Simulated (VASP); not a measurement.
# Si (a cell with a defect) in VASP: a series of runs, part 3 of 3

VASP 6.6.1. Earlier steps stand in the parts before.

### 7 Single point, PBE+D3(BJ)

INCAR reads:

```
  ALGO = Normal
  EDIFF = 1E-6
  ENCUT = 400
  GGA = PE
  GGA_COMPAT = F
  ISIF = 2
  ISMEAR = 0
  IVDW = 12
  LASPH = T
  LCHARG = T
  LELF = T
  LREAL = F
  LVHAR = T
  LWAVE = F
  NBANDS = 48
  NELM = 120
  PREC = Accurate
  SIGMA = 0.02
```

KPOINTS reads:

```
k-points
0
Gamma
  2 2 2
```

POSCAR reads:

```
Si
1.0
    0.0000000000      5.4300000000      5.4300000000
    5.4300000000      0.0000000000      5.4300000000
    5.4300000000      5.4300000000      0.0000000000
Si
17
Direct
   -0.0087199816     -0.0054275322      0.0169776243
    0.1018959484      0.1120513812      0.1623213628
    0.0218067219      0.0202877532      0.5232188766
    0.1469580110      0.1504615101      0.6496825046
   -0.0141172192      0.5020264273      0.0037120626
    0.1171725599      0.6232082873      0.1230077348
   -0.0080011971      0.5182293738      0.4944833333
    0.1088132597      0.6577447514      0.6124465930
    0.4996648250     -0.0101576427      0.0011075506
    0.6203611418      0.1189694291      0.1227668508
    0.5140194291     -0.0056503683      0.4935827808
    0.6615524862      0.1099478821      0.6034917127
    0.4889125230      0.4906244936     -0.0089219153
    0.6125965930      0.6163360037      0.1150783610
    0.5016929098      0.5012818600      0.4884884899
    0.6206122468      0.6231796501      0.6193715470
    0.2914745856      0.2870259669      0.7918729282
```

Potentials or basis: VASP PAW PBE potentials, release 64 (Si).

Launch:

```
$ cat potpaw_PBE.64/Si/POTCAR > POTCAR
$ mpirun -np 1 vasp_std > vasp.out
```

OUTCAR:

```text
EDIFF = 1E-6
   ENCUT = 400
   GGA = PE
   ISIF = 2
   ISMEAR = 0
   IVDW = 12
   LASPH = T
   LREAL = F
   NELM = 120
   PREC = Accurate
 IVDW          = 12

 ion  position               nearest neighbor table
   1  0.991  0.995  0.017-  10 2.33   6 2.33   4 2.35   2 2.35
   2  0.102  0.112  0.162-   3 2.31   1 2.35  17 2.45   5 2.45   9 2.50
   3  0.022  0.020  0.523-  12 2.31   2 2.31   8 2.31   4 2.39
   4  0.147  0.150  0.650-  11 2.34   1 2.35   7 2.35   3 2.39  17 2.65
   5  0.986  0.502  0.004-   6 2.33  14 2.35  17 2.42   2 2.45   8 2.46
   6  0.117  0.623  0.123-   5 2.33   1 2.33   7 2.33  13 2.33
   7  0.992  0.518  0.494-  16 2.33   6 2.33   4 2.35   8 2.35
   8  0.109  0.658  0.612-   3 2.31   7 2.35  17 2.45   5 2.46  15 2.47
   9  0.500  0.990  0.001-  10 2.33  14 2.35  17 2.37  12 2.50   2 2.50
  10  0.620  0.119  0.123-  11 2.33   9 2.33   1 2.33  13 2.33
  11  0.514  0.994  0.494-  10 2.33  16 2.33  12 2.34   4 2.34
  12  0.662  0.110  0.603-   3 2.31  11 2.34  17 2.45  15 2.46   9 2.50
  13  0.489  0.491  0.991-  10 2.33  16 2.33   6 2.33  14 2.34
  14  0.613  0.616  0.115-  13 2.34   5 2.35  15 2.35   9 2.35
  15  0.502  0.501  0.488-  16 2.33  14 2.35  17 2.41  12 2.46   8 2.47
  16  0.621  0.623  0.619-  11 2.33  15 2.33   7 2.33  13 2.33
  17  0.291  0.287  0.792-   9 2.37  15 2.41   5 2.42   8 2.45   2 2.45  12 2.45   4 2.65

  LATTYP: Found a face centered cubic cell.
 ALAT       =    10.8600000000

  Lattice vectors:

 A1 = (   0.0000000000,   5.4300000000,   5.4300000000)
 A2 = (   5.4300000000,   0.0000000000,   5.4300000000)
 A3 = (   5.4300000000,   5.4300000000,   0.0000000000)

Analysis of symmetry for initial positions (statically):
=====================================================================
 Subroutine PRICEL returns:
 Original cell was already a primitive cell.

 Routine SETGRP: Setting up the symmetry group for a
 face centered cubic supercell.

 Subroutine GETGRP returns: Found  1 space group operations
 (whereof  1 operations were pure point group operations)
 out of a pool of 48 trial point group operations.

The static configuration has the point symmetry C_1 .

Analysis of symmetry for dynamics (positions and initial velocities):
=====================================================================
 Subroutine PRICEL returns:
 Original cell was already a primitive cell.

 Routine SETGRP: Setting up the symmetry group for a
 face centered cubic supercell.

 Subroutine GETGRP returns: Found  1 space group operations
 (whereof  1 operations were pure point group operations)
 out of a pool of 48 trial point group operations.

The dynamic configuration has the point symmetry C_1 .

 Subroutine INISYM returns: Found  1 space group operations
 (whereof  1 operations are pure point group operations),
 and found     1 'primitive' translations

----------------------------------------------------------------------------------------

                                     Primitive cell

  volume of cell :     320.2060

  direct lattice vectors                    reciprocal lattice vectors
     0.000000000  5.430000000  5.430000000    -0.092081031  0.092081031  0.092081031
     5.430000000  0.000000000  5.430000000     0.092081031 -0.092081031  0.092081031
     5.430000000  5.430000000  0.000000000     0.092081031  0.092081031 -0.092081031

  length of vectors
     7.679179644  7.679179644  7.679179644     0.159489025  0.159489025  0.159489025

  position of ions in fractional coordinates (direct lattice)
     0.991280018  0.994572468  0.016977624
     0.101895948  0.112051381  0.162321363
[... 73 lines left out ...]
   number of dos      NEDOS =    301   number of ions     NIONS =     17
   total plane-waves  NPLWV = 125000
   dimension x,y,z NGX =    50 NGY =   50 NGZ =   50
   dimension x,y,z NGXF=   100 NGYF=  100 NGZF=  100
   ions per type =              17
   NGX,Y,Z   is equivalent  to a cutoff of  10.82, 10.82, 10.82 a.u.
   NGXF,Y,Z  is equivalent  to a cutoff of  21.65, 21.65, 21.65 a.u.
 SYSTEM =  unknown system
   PREC   = accura    normal or accurate (medium, high low for compatibility)
   ISTART =      0    job   : 0-new  1-cont  2-samecut
   ICHARG =      2    charge: 1-file 2-atom 10-const
   ISPIN  =      1    spin polarized calculation?
   LNONCOLLINEAR =      F non collinear calculations
   LSORBIT =      F    spin-orbit coupling
   LASPH  =      T    aspherical Exc in radial PAW
   ENCUT  =  400.0 eV  29.40 Ry    5.42 a.u.  12.52 12.52 12.52*2*pi/ulx,y,z
   NELM   =    120;   NELMIN=  2; NELMDL= -5     # of ELM steps
   EDIFF  = 0.1E-05   stopping-criterion for ELM
   LREAL  =      F    real-space projection
   EDIFFG = 0.1E-04   stopping-criterion for IOM
   NSW    =      0    number of steps for IOM
   IBRION =     -1    ionic relax: 0-MD 1-quasi-New 2-CG
   NFREE  =      0    steps in history (QN), initial steepest desc. (CG)
   ISIF   =      2    stress and relaxation
   ISYM   =      2    0-nonsym 1-usesym 2-fastsym
   POTIM  = 0.5000    time-step for ionic-motion
   TEBEG  =    0.0;   TEEND  =   0.0 temperature during run
   PSTRESS=    0.0 pullay stress
   NELECT =      68.0000    total number of electrons
   NUPDOWN=      -1.0000    fix difference up-down
   EMIN   =  10.00;   EMAX   =-10.00  energy-range for DOS
   EFERMI =   0.00;   METHOD = LEGACY
   ISMEAR =     0;   SIGMA  =   0.02  broadening in eV -4-tet -1-fermi 0-gaus
   EFERMI_NEDOS =   21; number of points for ismear=-14 and -15
   IALGO  =     38    algorithm
   IMIX   =      4    mixing-type and parameters
     AMIX     =   0.40;   BMIX     =  1.00
     AMIX_MAG =   1.60;   BMIX_MAG =  1.00
  volume/ion in A,a.u.               =      18.84       127.11
  Fermi-wavevector in a.u.,A,eV,Ry     =   0.976715  1.845724 12.979587  0.953973
  Thomas-Fermi vector in A             =   2.107356
   LORBIT       =      0    0 simple, 1 ext, 2 COOP (PROOUT), +10 PAW based schemes
   GGA     = PE    functional components
   LHFCALC =     F    Hartree Fock is set to
   AEXX    =    0.0000 exact exchange contribution
   IVDW    =    12    specifies the selected vdW correction
   LEPSILON=     F    determine dielectric tensor
   LRPA    =     F    only Hartree local field effects (RPA)
 non-spin polarized calculation
 Gauss-broadening in eV      SIGMA  =   0.02
  energy-cutoff  :      400.00
  volume of cell :      320.21
 maximum number of plane-waves:      5817
   NGX = 25   NGY = 25   NGZ = 25

 number of electron      68.0000000 magnetization

 Free energy of the ion-electron system (eV)
  ---------------------------------------------------
  ext. energy  EPLUGINS =         0.00000000
  ---------------------------------------------------
  free energy    TOTEN  =       -87.69389031 eV

  energy without entropy =      -87.68924956  energy(sigma->0) =      -87.69156993

 E-fermi :   6.7709     XC(G=0):  -9.6929

 val. band max:        6.7679377311   @ k =   0.5000   0.0000   0.5000
 cond. band min:       6.7883815549   @ k =   0.0000   0.0000   0.0000
 fundamental gap:      0.0204438238
 Fermi energy:         6.7708711738

 k-point     1 :       0.0000    0.0000    0.0000
  band No.  band energies     occupation
      1      -6.2368      2.00000
      2      -3.8717      2.00000
      3      -3.6228      2.00000
      4      -3.6013      2.00000
      5      -3.3918      2.00000
      6      -2.6826      2.00000
[... 381 lines left out ...]
     45      10.3094      0.00000
     46      10.4267      0.00000
 [bands above 46 left out]

------------------------ aborting loop because EDIFF is reached ----------------------------------------

 Edisp (eV)   -5.64646

 E8    (eV) :    -2.3359

  FORCE on cell =-STRESS in cart. coord.  units (eV):
  Direction    XX          YY          ZZ          XY          YZ          ZX
  --------------------------------------------------------------------------------------
  -------------------------------------------------------------------------------------
  Total       3.07990     3.22696     3.09937    -0.80336    -0.78068    -0.83539
  in kB      15.41054    16.14635    15.50795    -4.01967    -3.90618    -4.17994
  external pressure =       15.69 kB  Pullay stress =        0.00 kB

 VOLUME and BASIS-vectors are now :
 -----------------------------------------------------------------------------
  energy-cutoff  :      400.00
  volume of cell :      320.21
      direct lattice vectors                 reciprocal lattice vectors
     0.000000000  5.430000000  5.430000000    -0.092081031  0.092081031  0.092081031
     5.430000000  0.000000000  5.430000000     0.092081031 -0.092081031  0.092081031
     5.430000000  5.430000000  0.000000000     0.092081031  0.092081031 -0.092081031

 POSITION                                       TOTAL-FORCE (eV/Angst)
 -----------------------------------------------------------------------------------
      5.49272      5.47484     10.78318        -0.001344      0.003241     -0.009786
      1.48984      1.43470      1.16173        -0.000047      0.018885     -0.030031
      2.95124      2.95949      0.22857        -0.007916     -0.012564     -0.007021
      4.34478      4.32576      1.61499         0.008417      0.017387      0.009184
      2.74616      5.37350      8.07935        -0.009695      0.007830      0.013555
      4.05195      1.30418      4.02027         0.007719      0.007842      0.006680
[... 9 lines left out ...]
      6.74705      6.73311      6.75379         0.002005      0.009271      0.002230
      5.85842      5.88258      3.14126         0.019620     -0.021525      0.001562
 -----------------------------------------------------------------------------------
    total drift:                               -0.000131     -0.000276     -0.000120

  FREE ENERGIE OF THE ION-ELECTRON SYSTEM (eV)
  ---------------------------------------------------
  free  energy   TOTEN  =       -93.3403548087 eV

  energy  without entropy=      -93.3357140607  energy(sigma->0) =      -93.33803443
```

Run time: 1.8 min. Hardware: 1 thread of Intel Xeon 8481C, shared host; peak memory 0.34 GiB.

What came out:

```
Free energy                : -93.3404 eV
Pressure                   : 1.6 GPa
Largest force              : 0.047 eV/Å
Band gap on the k mesh     : zero (bands 34 and 35 overlap by 0.08 eV)
Dispersion energy per atom : -0.332 eV
```

Forces on the atoms (eV/Å):
```
Si  -0.001  0.003 -0.010
Si   0.000  0.019 -0.030
Si  -0.008 -0.013 -0.007
Si   0.008  0.017  0.009
Si  -0.010  0.008  0.014
Si   0.008  0.008  0.007
Si  -0.004  0.002  0.000
Si   0.012 -0.042  0.018
Si   0.005  0.001  0.004
Si   0.001 -0.006  0.007
Si  -0.014  0.002  0.001
Si  -0.015  0.015  0.002
Si  -0.007 -0.001 -0.007
Si  -0.007 -0.001 -0.008
Si   0.010  0.001 -0.004
Si   0.002  0.009  0.002
Si   0.020 -0.022  0.002
```

Levels at points of the mesh, in eV from the Fermi level:
```csv
k point,band 30,band 31,band 32,band 33,band 34,band 35,band 36,band 37,band 38,band 39
"(0.00, 0.00, 0.00)",-1.47,-1.14,-0.71,-0.68,-0.49,-0.09,0.02,0.27,0.28,0.79
"(0.50, 0.00, 0.00)",-1.45,-1.39,-1.35,-0.88,-0.13,0.19,0.71,0.93,1.07,1.35
"(0.00, 0.50, 0.00)",-1.46,-1.35,-1.35,-0.86,-0.20,0.21,0.70,0.96,1.08,1.34
"(0.00, 0.00, 0.50)",-1.46,-1.38,-1.35,-0.88,-0.14,0.20,0.71,0.93,1.07,1.35
"(0.50, 0.50, 0.50)",-1.39,-1.35,-1.29,-1.28,-0.21,0.34,0.46,1.20,1.22,1.24
"(0.50, 0.50, 0.00)",-1.92,-1.89,-1.71,-0.72,-0.01,0.42,1.33,1.48,1.58,1.93
"(0.00, 0.50, 0.50)",-1.92,-1.89,-1.70,-0.71,-0.01,0.43,1.33,1.49,1.58,1.93
"(0.50, 0.00, 0.50)",-1.92,-1.87,-1.73,-0.75,0.00,0.42,1.33,1.47,1.57,1.96
```

Caveat: the k points lie up to 0.50 Å⁻¹ apart.

### 8 The runs side by side

| cell | gap on the mesh (eV) | pressure (GPa) | largest force (eV/Å) |
| --- | --- | --- | --- |
| as given, atomic positions A | none | 2.0 | 0.38 |
| as given, atomic positions B | 0.03 | 1.6 | 0.04 |
| as given, atomic positions C | none | 2.1 | 0.29 |
| as given, atomic positions D | none | 1.7 | 0.08 |
| as given, atomic positions E | none | 1.6 | 0.05 |

Alike in all rows: task single point; level PBE+D3(BJ); potentials or basis VASP PAW PBE potentials, release 64 (Si); no spin polarisation; k mesh 2 × 2 × 2; cutoff (eV) 400; smearing gaussian 0.02 eV.

Caveats: all runs use coarse meshes.

Absolute energies hang on the potentials; compare differences alone.

The gap in the log of VASP goes by the Fermi energy; the results here count the filled bands.